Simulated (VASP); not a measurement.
# CdS (F-43m) in VASP: single point with r2SCAN+rVV10

Aim: the single point of CdS with r2SCAN+rVV10.

Program: VASP 6.6.1. These are calculated values, not measurements. Logs are shortened: lines on timing, memory, paths and dates and some standing lists are left out, and cuts for length are marked.

## 1. The cell of the first run

It takes space group F-43m (No. 216, cubic). The conventional cell has a = 5.851 Å, b = 5.851 Å, c = 5.851 Å, α = 90.00°, β = 90.00°, γ = 90.00°. Cd (site symmetry -43m) has 4 S at 2.53 Å within 3.3 Å. S (site symmetry -43m) has 4 Cd at 2.53 Å within 3.3 Å.

## 2. Single point, r2SCAN+rVV10

POSCAR reads:

```
CdS
1.0
    0.0000000000      2.9253211580      2.9253211580
    2.9253211580      0.0000000000      2.9253211580
    2.9253211580      2.9253211580      0.0000000000
Cd S
1 1
Direct
    0.0000000000      0.0000000000      0.0000000000
    0.7500000000      0.7500000000      0.7500000000
```

INCAR.step1 reads:

```
  PREC = Accurate
  ENCUT = 550
  ISMEAR = 0
  SIGMA = 0.02
  LREAL = False
  LASPH = True
  NELM = 120
  NBANDS = 16
  GGA = PE
  ALGO = Normal
  EDIFF = 1E-5
  LWAVE = True
  LCHARG = False
  GGA_COMPAT = False
```

INCAR.step2 reads:

```
  PREC = Accurate
  ENCUT = 550
  EDIFF = 1E-6
  ISMEAR = 0
  SIGMA = 0.02
  LREAL = False
  LASPH = True
  NELM = 120
  ALGO = Normal
  ISIF = 2
  LWAVE = False
  LCHARG = True
  METAGGA = R2SCAN
  LMIXTAU = True
  LUSE_VDW = True
  IVDW_NL = 2
  BPARAM = 11.95
  CPARAM = 0.0093
  LELF = True
  LVHAR = True
  NBANDS = 16
  ISTART = 1
  GGA_COMPAT = False
```

KPOINTS reads:

```
regular mesh
0
Gamma
  8 8 8
```

Potentials or basis: VASP PAW PBE potentials, release 64 (Cd, S).

The run is started by

```console
$ cat potpaw_PBE.64/Cd/POTCAR potpaw_PBE.64/S/POTCAR > POTCAR
$ cp INCAR.step1 INCAR
$ mpirun -np 1 vasp_std > vasp.out
$ cp INCAR.step2 INCAR
$ mpirun -np 1 vasp_std > vasp.out
```

OUTCAR:

```text
PREC = Accurate
   ENCUT = 550
   EDIFF = 1E-6
   ISMEAR = 0
   LREAL = False
   LASPH = True
   NELM = 120
   ISIF = 2
   METAGGA = R2SCAN
   IVDW_NL = 2
   BPARAM = 11.95
   ISTART = 1

 ion  position               nearest neighbor table
   1  0.000  0.000  0.000-   2 2.53   2 2.53   2 2.53   2 2.53
   2  0.750  0.750  0.750-   1 2.53   1 2.53   1 2.53   1 2.53

  LATTYP: Found a face centered cubic cell.
 ALAT       =     5.8506423160

  Lattice vectors:

 A1 = (   0.0000000000,   2.9253211580,   2.9253211580)
 A2 = (   2.9253211580,   0.0000000000,   2.9253211580)
 A3 = (   2.9253211580,   2.9253211580,   0.0000000000)

Analysis of symmetry for initial positions (statically):
=====================================================================
 Subroutine PRICEL returns:
 Original cell was already a primitive cell.

 Routine SETGRP: Setting up the symmetry group for a
 face centered cubic supercell.

 Subroutine GETGRP returns: Found 24 space group operations
 (whereof 24 operations were pure point group operations)
 out of a pool of 48 trial point group operations.

The static configuration has the point symmetry T_d .

Analysis of symmetry for dynamics (positions and initial velocities):
=====================================================================
 Subroutine PRICEL returns:
 Original cell was already a primitive cell.

 Routine SETGRP: Setting up the symmetry group for a
 face centered cubic supercell.

 Subroutine GETGRP returns: Found 24 space group operations
 (whereof 24 operations were pure point group operations)
 out of a pool of 48 trial point group operations.

The dynamic configuration has the point symmetry T_d .

 Subroutine INISYM returns: Found 24 space group operations
 (whereof 24 operations are pure point group operations),
 and found     1 'primitive' translations

----------------------------------------------------------------------------------------

                                     Primitive cell

  volume of cell :      50.0669

  direct lattice vectors                    reciprocal lattice vectors
     0.000000000  2.925321158  2.925321158    -0.170921404  0.170921404  0.170921404
     2.925321158  0.000000000  2.925321158     0.170921404 -0.170921404  0.170921404
     2.925321158  2.925321158  0.000000000     0.170921404  0.170921404 -0.170921404

  length of vectors
     4.137028856  4.137028856  4.137028856     0.296044556  0.296044556  0.296044556

  position of ions in fractional coordinates (direct lattice)
     0.000000000  0.000000000  0.000000000
     0.750000000  0.750000000  0.750000000

  ion indices of the primitive-cell ions
   primitive index   ion index
                 1           1
                 2           2

----------------------------------------------------------------------------------------

 KPOINTS: regular mesh

Automatic generation of k-mesh.
 Grid dimensions read from file:
 generate k-points for:    8    8    8

 Generating k-lattice:

  Cartesian coordinates                     Fractional coordinates (reciprocal lattice)
    -0.021365176  0.021365176  0.021365176     0.125000000  0.000000000  0.000000000
     0.021365176 -0.021365176  0.021365176     0.000000000  0.125000000  0.000000000
     0.021365176  0.021365176 -0.021365176     0.000000000  0.000000000  0.125000000

  Length of vectors
     0.037005570  0.037005570  0.037005570

  Shift w.r.t. Gamma in fractional coordinates (k-lattice)
     0.000000000  0.000000000  0.000000000

 Subroutine IBZKPT returns following result:
 ===========================================

 Found     29 irreducible k-points:

 Following reciprocal coordinates:
            Coordinates               Weight
  0.000000  0.000000  0.000000      1.000000
  0.125000  0.000000  0.000000      8.000000
  0.250000  0.000000  0.000000      8.000000
  0.375000  0.000000  0.000000      8.000000
  0.500000  0.000000  0.000000      4.000000
  0.125000  0.125000  0.000000      6.000000
[... 16 lines left out ...]
  0.500000  0.250000  0.125000     48.000000
 -0.375000  0.250000  0.125000     24.000000
 [... further k-points ...]
   k-points           NKPTS =     29   k-points in BZ     NKDIM =     29   number of bands    NBANDS=     16
   number of dos      NEDOS =    301   number of ions     NIONS =      2
   total plane-waves  NPLWV =  32768
   dimension x,y,z NGX =    32 NGY =   32 NGZ =   32
   dimension x,y,z NGXF=    64 NGYF=   64 NGZF=   64
   ions per type =               1   1
   NGX,Y,Z   is equivalent  to a cutoff of  12.86, 12.86, 12.86 a.u.
   NGXF,Y,Z  is equivalent  to a cutoff of  25.72, 25.72, 25.72 a.u.
 SYSTEM =  unknown system
   PREC   = accura    normal or accurate (medium, high low for compatibility)
   ISTART =      1    job   : 0-new  1-cont  2-samecut
   ICHARG =      0    charge: 1-file 2-atom 10-const
   ISPIN  =      1    spin polarized calculation?
   LNONCOLLINEAR =      F non collinear calculations
   LSORBIT =      F    spin-orbit coupling
   LASPH  =      T    aspherical Exc in radial PAW
   ENCUT  =  550.0 eV  40.42 Ry    6.36 a.u.   7.91  7.91  7.91*2*pi/ulx,y,z
   NELM   =    120;   NELMIN=  2; NELMDL=  0     # of ELM steps
   EDIFF  = 0.1E-05   stopping-criterion for ELM
   LREAL  =      F    real-space projection
   EDIFFG = 0.1E-04   stopping-criterion for IOM
   NSW    =      0    number of steps for IOM
   IBRION =     -1    ionic relax: 0-MD 1-quasi-New 2-CG
   NFREE  =      0    steps in history (QN), initial steepest desc. (CG)
   ISIF   =      2    stress and relaxation
   ISYM   =      2    0-nonsym 1-usesym 2-fastsym
   POTIM  = 0.5000    time-step for ionic-motion
   TEBEG  =    0.0;   TEEND  =   0.0 temperature during run
   PSTRESS=    0.0 pullay stress
   NELECT =      18.0000    total number of electrons
   NUPDOWN=      -1.0000    fix difference up-down
   EMIN   =  10.00;   EMAX   =-10.00  energy-range for DOS
   EFERMI =   0.00;   METHOD = LEGACY
   ISMEAR =     0;   SIGMA  =   0.02  broadening in eV -4-tet -1-fermi 0-gaus
   EFERMI_NEDOS =   21; number of points for ismear=-14 and -15
   IALGO  =     38    algorithm
   IMIX   =      4    mixing-type and parameters
     AMIX     =   0.40;   BMIX     =  1.00
     AMIX_MAG =   1.60;   BMIX_MAG =  1.00
  volume/ion in A,a.u.               =      25.03       168.93
  Fermi-wavevector in a.u.,A,eV,Ry     =   1.164078  2.199789 18.436953  1.355078
  Thomas-Fermi vector in A             =   2.300620
   LORBIT       =      0    0 simple, 1 ext, 2 COOP (PROOUT), +10 PAW based schemes
   METAGGA = R2SCAN    functional components
   LHFCALC =     F    Hartree Fock is set to
   AEXX    =    0.0000 exact exchange contribution
   IVDW_NL    =     2    kernel type
   BPARAM     =11.9500
   IVDW    =     0    specifies the selected vdW correction
   LEPSILON=     F    determine dielectric tensor
   LRPA    =     F    only Hartree local field effects (RPA)
 non-spin polarized calculation
 Gauss-broadening in eV      SIGMA  =   0.02
  energy-cutoff  :      550.00
  volume of cell :       50.07
 maximum number of plane-waves:      1480
   NGX = 15   NGY = 15   NGZ = 15

 number of electron      18.0000005 magnetization

 Free energy of the ion-electron system (eV)
  ---------------------------------------------------
  ext. energy  EPLUGINS =         0.00000000
  ---------------------------------------------------
  free energy    TOTEN  =       -29.11808929 eV

  energy without entropy =      -29.11808929  energy(sigma->0) =      -29.11808929

 E-fermi :   1.1114     XC(G=0):  -9.7649

 val. band max:        0.9595960645   @ k =   0.0000   0.0000   0.0000
 cond. band min:       2.4728484885   @ k =   0.0000   0.0000   0.0000
 fundamental gap:      1.5132524241
 Fermi energy:         1.1114407243

 k-point     1 :       0.0000    0.0000    0.0000
  band No.  band energies     occupation
      1     -11.8682      2.00000
      2      -6.9630      2.00000
      3      -6.9630      2.00000
      4      -6.9630      2.00000
      5      -6.4597      2.00000
      6      -6.4597      2.00000
[... 8 lines left out ...]
     15      12.9386      0.00000
     16      12.9386      0.00000

 k-point     2 :       0.1250    0.0000    0.0000
  band No.  band energies     occupation
      1     -11.8062      2.00000
      2      -6.9398      2.00000
      3      -6.9398      2.00000
      4      -6.9060      2.00000
      5      -6.4606      2.00000
      6      -6.4606      2.00000
[... 8 lines left out ...]
     15      12.2847      0.00000
     16      13.3307      0.00000

 k-point     3 :       0.2500    0.0000    0.0000
  band No.  band energies     occupation
      1     -11.6557      2.00000
      2      -6.8892      2.00000
      3      -6.8892      2.00000
      4      -6.7049      2.00000
      5      -6.4552      2.00000
      6      -6.4552      2.00000
[... 8 lines left out ...]
     15      12.0490      0.00000
     16      12.5730      0.00000

 k-point     4 :       0.3750    0.0000    0.0000
  band No.  band energies     occupation
      1     -11.5050      2.00000
      2      -6.8493      2.00000
      3      -6.8493      2.00000
      4      -6.4356      2.00000
      5      -6.4356      2.00000
      6      -6.3422      2.00000
[... 8 lines left out ...]
     15      12.9846      0.00000
     16      12.9846      0.00000
[... 324 lines left out ...]
 k-point    22 :       0.3750    0.2500    0.1250
  band No.  band energies     occupation
      1     -11.5452      2.00000
      2      -6.8348      2.00000
      3      -6.8073      2.00000
      4      -6.6333      2.00000
      5      -6.4526      2.00000
      6      -6.4002      2.00000
[... 8 lines left out ...]
     15      13.5234      0.00000
     16      15.2262      0.00000

 k-point    23 :       0.5000    0.2500    0.1250
  band No.  band energies     occupation
      1     -11.4266      2.00000
      2      -6.7957      2.00000
      3      -6.7706      2.00000
      4      -6.5267      2.00000
      5      -6.4260      2.00000
      6      -6.1718      2.00000
[... 8 lines left out ...]
     15      14.3692      0.00000
     16      14.6371      0.00000

 k-point    24 :      -0.3750    0.2500    0.1250
  band No.  band energies     occupation
      1     -11.3782      2.00000
      2      -6.7894      2.00000
      3      -6.7533      2.00000
      4      -6.4859      2.00000
      5      -6.4331      2.00000
      6      -5.9703      2.00000
[... 8 lines left out ...]
     15      13.7542      0.00000
     16      14.7446      0.00000

 [... further k-points ...]
[... 5 lines left out ...]
  --------------------------------------------------------------------------------------
  -------------------------------------------------------------------------------------
  Total        0.1175249      0.1175249      0.1175249     -0.0000000     -0.0000000      0.0000000
  in kB        3.7608842      3.7608842      3.7608842     -0.0000000     -0.0000000      0.0000000
  external PRESSURE =       3.7608842 kB  Pullay stress =       0.0000000 kB

 VOLUME and BASIS-vectors are now :
 -----------------------------------------------------------------------------
  energy-cutoff  :      550.00
  volume of cell :       50.07
      direct lattice vectors                 reciprocal lattice vectors
     0.000000000  2.925321158  2.925321158    -0.170921404  0.170921404  0.170921404
     2.925321158  0.000000000  2.925321158     0.170921404 -0.170921404  0.170921404
     2.925321158  2.925321158  0.000000000     0.170921404  0.170921404 -0.170921404

 POSITION                                       TOTAL-FORCE (eV/Angst)
 -----------------------------------------------------------------------------------
      0.00000      0.00000      0.00000        -0.000000     -0.000000      0.000000
      4.38798      4.38798      4.38798         0.000000      0.000000     -0.000000
 -----------------------------------------------------------------------------------
    total drift:                               -0.000000     -0.000000     -0.000000

  FREE ENERGIE OF THE ION-ELECTRON SYSTEM (eV)
  ---------------------------------------------------
  free  energy   TOTEN  =       -29.1180892927 eV

  energy  without entropy=      -29.1180892927  energy(sigma->0) =      -29.11808929
```

It took 1.9 min on 1 thread of Intel Xeon 8481C, shared host; peak memory 0.33 GiB.

What came out:

| Quantity | Value |
| --- | --- |
| Free energy | -29.1181 eV |
| Pressure | 0.4 GPa |
| Band gap on the k mesh | 1.51 eV |

Caveat: the PAW data sets were made with another functional, which shifts forces and pressure a little.
